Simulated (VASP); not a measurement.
# AlGa3N2 (R-3m) in VASP: relaxation of cell and atoms with PBE

Aim: the relaxation of cell and atoms of AlGa3N2 with PBE.

All numbers are computed with VASP 6.6.1; they aren't measurements. Logs are shortened: lines on timing, memory, paths and dates and some standing lists are left out, and cuts for length are marked.

## Step 1: The cell of the first run

The structure is trigonal, space group R-3m (No. 166). The conventional cell has a = 5.490 Å, b = 5.490 Å, c = 14.022 Å, α = 90.00°, β = 90.00°, γ = 120.00°. Al (site symmetry -3m) has 6 Ga at 2.82 Å and 8 N at 3.37 to 3.52 Å within 3.7 Å. Within 2.6 Å of Ga (site symmetry 2/m) lie 2 N at 1.98 Å. N (site symmetry 3m) has 3 Ga at 1.98 Å within 2.6 Å.

The cell was generated, and may not be a known phase.

## Step 2: Relaxation of cell and atoms, PBE

The input, INCAR:

```
SYSTEM = AlGa3N2
ALGO = Fast
EDIFF = 1E-6
EDIFFG = -0.01
ENCUT = 600
GGA = PE
IBRION = 2
ISIF = 3
ISMEAR = 0
KPAR = 4
LASPH = .TRUE.
LCHARG = .FALSE.
LREAL = .FALSE.
LWAVE = .FALSE.
NELM = 100
NSW = 100
PREC = Accurate
SIGMA = 0.1
```

The input, KPOINTS:

```
k-points
0
G
  12 12 12
  0 0 0
```

The input, POSCAR:

```
AlGa3N2
1.0
    2.7450372931      1.5848480201      4.6741372394
   -2.7450372931      1.5848480201      4.6741372394
    0.0000000000     -3.1696960402      4.6741372394
Al Ga N
1 3 2
Direct
    0.5000000000      0.5000000000      0.5000000000
    0.5000000000      0.5000000000      0.0000000000
    0.0000000000      0.5000000000      0.5000000000
    0.5000000000      0.0000000000      0.5000000000
    0.7507991464      0.7507991464      0.7507991464
    0.2492008536      0.2492008536      0.2492008536
```

Potentials or basis: VASP PAW PBE potentials, release 64 (Al, Ga_d, N).

Started as:

```
$ cat potpaw_PBE.64/Al/POTCAR potpaw_PBE.64/Ga_d/POTCAR potpaw_PBE.64/N/POTCAR > POTCAR
$ mpirun -np 4 vasp_std > vasp.out
```

OUTCAR:

```text
SYSTEM = AlGa3N2
   EDIFF = 1E-6
   EDIFFG = -0.01
   ENCUT = 600
   GGA = PE
   IBRION = 2
   ISIF = 3
   ISMEAR = 0
   LASPH = .TRUE.
   LREAL = .FALSE.
   NELM = 100
   NSW = 100
   PREC = Accurate

 ion  position               nearest neighbor table
   1  0.500  0.500  0.500-   2 2.82   2 2.82   4 2.82   3 2.82   4 2.82   3 2.82
   2  0.500  0.500  0.000-   5 1.98   6 1.98   3 2.75   4 2.75   4 2.75   3 2.75   1 2.82   1 2.82

   3  0.000  0.500  0.500-   5 1.98   6 1.98   2 2.75   2 2.75   4 2.75   4 2.75   1 2.82   1 2.82

   4  0.500  0.000  0.500-   5 1.98   6 1.98   2 2.75   2 2.75   3 2.75   3 2.75   1 2.82   1 2.82

   5  0.751  0.751  0.751-   2 1.98   3 1.98   4 1.98
   6  0.249  0.249  0.249-   2 1.98   3 1.98   4 1.98

  LATTYP: Found a trigonal (rhomboedric) cell.
 ALAT       =     5.6475244063
 COS(alpha) =     0.5274908088

  Lattice vectors:

 A1 = (   2.7450372931,   1.5848480201,   4.6741372394)
 A2 = (  -2.7450372931,   1.5848480201,   4.6741372394)
 A3 = (   0.0000000000,  -3.1696960402,   4.6741372394)

Analysis of symmetry for initial positions (statically):
=====================================================================
 Subroutine PRICEL returns:
 Original cell was already a primitive cell.

 Routine SETGRP: Setting up the symmetry group for a
 trigonal (rhombohedral) supercell.

 Subroutine GETGRP returns: Found 12 space group operations
 (whereof 12 operations were pure point group operations)
 out of a pool of 12 trial point group operations.

The static configuration has the point symmetry D_3d.

Analysis of symmetry for dynamics (positions and initial velocities):
=====================================================================
 Subroutine PRICEL returns:
 Original cell was already a primitive cell.

 Routine SETGRP: Setting up the symmetry group for a
 trigonal (rhombohedral) supercell.

 Subroutine GETGRP returns: Found 12 space group operations
 (whereof 12 operations were pure point group operations)
 out of a pool of 12 trial point group operations.

The dynamic configuration has the point symmetry D_3d.

 Subroutine INISYM returns: Found 12 space group operations
 (whereof 12 operations are pure point group operations),
 and found     1 'primitive' translations

----------------------------------------------------------------------------------------

                                     Primitive cell

  volume of cell :     122.0081

  direct lattice vectors                    reciprocal lattice vectors
     2.745037293  1.584848020  4.674137239     0.182146888  0.105162555  0.071314409
    -2.745037293  1.584848020  4.674137239    -0.182146888  0.105162555  0.071314409
     0.000000000 -3.169696040  4.674137239     0.000000000 -0.210325109  0.071314409

  length of vectors
     5.647524406  5.647524406  5.647524406     0.222086462  0.222086462  0.222086462

  position of ions in fractional coordinates (direct lattice)
     0.500000000  0.500000000  0.500000000
     0.500000000  0.500000000  0.000000000
     0.000000000  0.500000000  0.500000000
     0.500000000  0.000000000  0.500000000
     0.750799146  0.750799146  0.750799146
     0.249200854  0.249200854  0.249200854

  ion indices of the primitive-cell ions
   primitive index   ion index
                 1           1
                 2           2
                 3           3
                 4           4
                 5           5
                 6           6

----------------------------------------------------------------------------------------

 KPOINTS: k-points

Automatic generation of k-mesh.
 Grid dimensions read from file:
 generate k-points for:   12   12   12

 Generating k-lattice:

  Cartesian coordinates                     Fractional coordinates (reciprocal lattice)
     0.015178907  0.008763546  0.005942867     0.083333333  0.000000000  0.000000000
    -0.015178907  0.008763546  0.005942867     0.000000000  0.083333333  0.000000000
     0.000000000 -0.017527092  0.005942867     0.000000000  0.000000000  0.083333333

  Length of vectors
     0.018507205  0.018507205  0.018507205

  Shift w.r.t. Gamma in fractional coordinates (k-lattice)
     0.000000000  0.000000000  0.000000000

 Subroutine IBZKPT returns following result:
 ===========================================

 Found    189 irreducible k-points:

 Following reciprocal coordinates:
            Coordinates               Weight
  0.000000  0.000000  0.000000      1.000000
  0.083333  0.000000  0.000000      6.000000
  0.166667  0.000000  0.000000      6.000000
  0.250000 -0.000000  0.000000      6.000000
  0.333333 -0.000000  0.000000      6.000000
  0.416667 -0.000000  0.000000      6.000000
[... 16 lines left out ...]
  0.500000  0.166667  0.000000     12.000000
 -0.416667  0.166667  0.000000     12.000000
 [... further k-points ...]
   k-points           NKPTS =    189   k-points in BZ     NKDIM =    189   number of bands    NBANDS=     31
   number of dos      NEDOS =    301   number of ions     NIONS =      6
   total plane-waves  NPLWV = 110592
   dimension x,y,z NGX =    48 NGY =   48 NGZ =   48
   dimension x,y,z NGXF=    96 NGYF=   96 NGZF=   96
   ions per type =               1   3   2
   NGX,Y,Z   is equivalent  to a cutoff of  14.13, 14.13, 14.13 a.u.
   NGXF,Y,Z  is equivalent  to a cutoff of  28.26, 28.26, 28.26 a.u.
 SYSTEM =  AlGa3N2
   PREC   = accura    normal or accurate (medium, high low for compatibility)
   ISTART =      0    job   : 0-new  1-cont  2-samecut
   ICHARG =      2    charge: 1-file 2-atom 10-const
   ISPIN  =      1    spin polarized calculation?
   LNONCOLLINEAR =      F non collinear calculations
   LSORBIT =      F    spin-orbit coupling
   LASPH  =      T    aspherical Exc in radial PAW
   ENCUT  =  600.0 eV  44.10 Ry    6.64 a.u.  11.28 11.28 11.28*2*pi/ulx,y,z
   NELM   =    100;   NELMIN=  2; NELMDL= -5     # of ELM steps
   EDIFF  = 0.1E-05   stopping-criterion for ELM
   LREAL  =      F    real-space projection
   EDIFFG = -.1E-01   stopping-criterion for IOM
   NSW    =    100    number of steps for IOM
   IBRION =      2    ionic relax: 0-MD 1-quasi-New 2-CG
   NFREE  =      1    steps in history (QN), initial steepest desc. (CG)
   ISIF   =      3    stress and relaxation
   ISYM   =      2    0-nonsym 1-usesym 2-fastsym
   POTIM  = 0.5000    time-step for ionic-motion
   TEBEG  =    0.0;   TEEND  =   0.0 temperature during run
   PSTRESS=    0.0 pullay stress
   NELECT =      52.0000    total number of electrons
   NUPDOWN=      -1.0000    fix difference up-down
   EMIN   =  10.00;   EMAX   =-10.00  energy-range for DOS
   EFERMI =   0.00;   METHOD = LEGACY
   ISMEAR =     0;   SIGMA  =   0.10  broadening in eV -4-tet -1-fermi 0-gaus
   EFERMI_NEDOS =   21; number of points for ismear=-14 and -15
   IALGO  =     68    algorithm
   IMIX   =      4    mixing-type and parameters
     AMIX     =   0.40;   BMIX     =  1.00
     AMIX_MAG =   1.60;   BMIX_MAG =  1.00
  volume/ion in A,a.u.               =      20.33       137.23
  Fermi-wavevector in a.u.,A,eV,Ry     =   1.232007  2.328155 20.651475  1.517841
  Thomas-Fermi vector in A             =   2.366794
   LORBIT       =      0    0 simple, 1 ext, 2 COOP (PROOUT), +10 PAW based schemes
   GGA     = PE    functional components
   LHFCALC =     F    Hartree Fock is set to
   AEXX    =    0.0000 exact exchange contribution
   IVDW    =     0    specifies the selected vdW correction
   LEPSILON=     F    determine dielectric tensor
   LRPA    =     F    only Hartree local field effects (RPA)
 conjugate gradient relaxation of ions
 non-spin polarized calculation
 RMM-DIIS sequential band-by-band and
 Gauss-broadening in eV      SIGMA  =   0.10
  energy-cutoff  :      600.00
  volume of cell :      122.01
 maximum number of plane-waves:      4089
 NGX is ok and might be reduce to    48

 number of electron      52.0000011 magnetization

 Free energy of the ion-electron system (eV)
  ---------------------------------------------------
  ext. energy  EPLUGINS =         0.00000000
  ---------------------------------------------------
  free energy    TOTEN  =       -23.86963122 eV

  energy without entropy =      -23.85175037  energy(sigma->0) =      -23.86069079

 E-fermi :   2.9646     XC(G=0):  -9.0093

 val. band max:        2.9595976917   @ k =  -0.2500  -0.3333   0.1667
 cond. band min:       2.9653164160   @ k =   0.5000   0.0833   0.0000
 fundamental gap:      0.0057187243
 Fermi energy:         2.9646360225

 k-point     1 :       0.0000    0.0000    0.0000
  band No.  band energies     occupation
      1     -14.1484      2.00000
      2     -12.4618      2.00000
      3     -12.4618      2.00000
      4     -12.4600      2.00000
      5     -12.2901      2.00000
      6     -12.2901      2.00000
[... 23 lines left out ...]
     30       4.8767      0.00000
     31       6.9924      0.00000

 k-point     2 :       0.0833    0.0000    0.0000
  band No.  band energies     occupation
      1     -14.1302      2.00000
      2     -12.4666      2.00000
      3     -12.4551      2.00000
      4     -12.4543      2.00000
      5     -12.3281      2.00000
      6     -12.2873      2.00000
[... 23 lines left out ...]
     30       4.8868      0.00000
     31       6.8657      0.00000

 k-point     3 :       0.1667    0.0000    0.0000
  band No.  band energies     occupation
      1     -14.0769      2.00000
      2     -12.5358      2.00000
      3     -12.4417      2.00000
      4     -12.4322      2.00000
      5     -12.4189      2.00000
      6     -12.2791      2.00000
[... 703 lines left out ...]
     30       5.5833      0.00000
     31       6.8255      0.00000

 k-point    24 :      -0.4167    0.1667    0.0000
  band No.  band energies     occupation
      1     -13.6539      2.00000
      2     -13.2717      2.00000
      3     -12.4206      2.00000
      4     -12.3482      2.00000
      5     -12.2878      2.00000
      6     -12.2854      2.00000
[... 23 lines left out ...]
     30       5.6209      0.00000
     31       6.5358      0.00000

 [... further k-points ...]

------------------------ aborting loop because EDIFF is reached ----------------------------------------

  FORCE on cell =-STRESS in cart. coord.  units (eV):
  Direction    XX          YY          ZZ          XY          YZ          ZX
  --------------------------------------------------------------------------------------
  -------------------------------------------------------------------------------------
  Total       -0.0282175     -0.0282175     -0.0095862      0.0000000      0.0000000      0.0000000
  in kB       -0.3705451     -0.3705451     -0.1258831      0.0000000      0.0000000      0.0000000
  external PRESSURE =      -0.2889911 kB  Pullay stress =       0.0000000 kB

 VOLUME and BASIS-vectors are now :
 -----------------------------------------------------------------------------
  energy-cutoff  :      600.00
  volume of cell :      122.01
      direct lattice vectors                 reciprocal lattice vectors
     2.745037293  1.584848020  4.674137239     0.182146888  0.105162555  0.071314409
    -2.745037293  1.584848020  4.674137239    -0.182146888  0.105162555  0.071314409
     0.000000000 -3.169696040  4.674137239     0.000000000 -0.210325109  0.071314409

 POSITION                                       TOTAL-FORCE (eV/Angst)
 -----------------------------------------------------------------------------------
      0.00000      0.00000      7.01121        -0.000000      0.000000      0.000000
      0.00000      1.58485      4.67414        -0.000000      0.000000      0.000000
     -1.37252     -0.79242      4.67414         0.000000      0.000000      0.000000
      1.37252     -0.79242      4.67414         0.000000      0.000000     -0.000000
      0.00000      0.00000     10.52801        -0.000000     -0.000000      0.003191
      0.00000      0.00000      3.49440        -0.000000      0.000000     -0.003191
 -----------------------------------------------------------------------------------
    total drift:                                0.000000      0.000000     -0.000000

  FREE ENERGIE OF THE ION-ELECTRON SYSTEM (eV)
  ---------------------------------------------------
  free  energy   TOTEN  =       -23.8696312165 eV

  energy  without entropy=      -23.8517503731  energy(sigma->0) =      -23.86069079

 reached required accuracy - stopping structural energy minimisation
```

It took 9.9 min on 4 MPI ranks of Oxide Virtual Turin-like, shared host; peak memory 0.87 GiB.

What came out:

| Property | Result |
| --- | --- |
| Free energy | -23.8696 eV |
| Pressure after relaxing | 0.0 GPa |
| Largest force after relaxing | 0.003 eV/Å |
| Band gap on the k mesh | zero (bands 26 and 27 overlap by 1.48 eV) |

Forces in eV/Å, atoms in the order of the input:
```
Al   0.000  0.000  0.000
Ga   0.000  0.000  0.000
Ga   0.000  0.000  0.000
Ga   0.000  0.000  0.000
N    0.000  0.000  0.003
N    0.000  0.000 -0.003
```

Final structure:
```
Al Ga N
1.0
     2.74504    1.58485    4.67414
    -2.74504    1.58485    4.67414
     0.00000   -3.16970    4.67414
Al Ga N
1 3 2
Direct
  0.50000 0.50000 0.50000
  0.50000 0.50000 0.00000
  0.00000 0.50000 0.50000
  0.50000 0.00000 0.50000
  0.75080 0.75080 0.75080
  0.24920 0.24920 0.24920
```

Caveat: the relaxation stopped at its first step, so nothing moved.
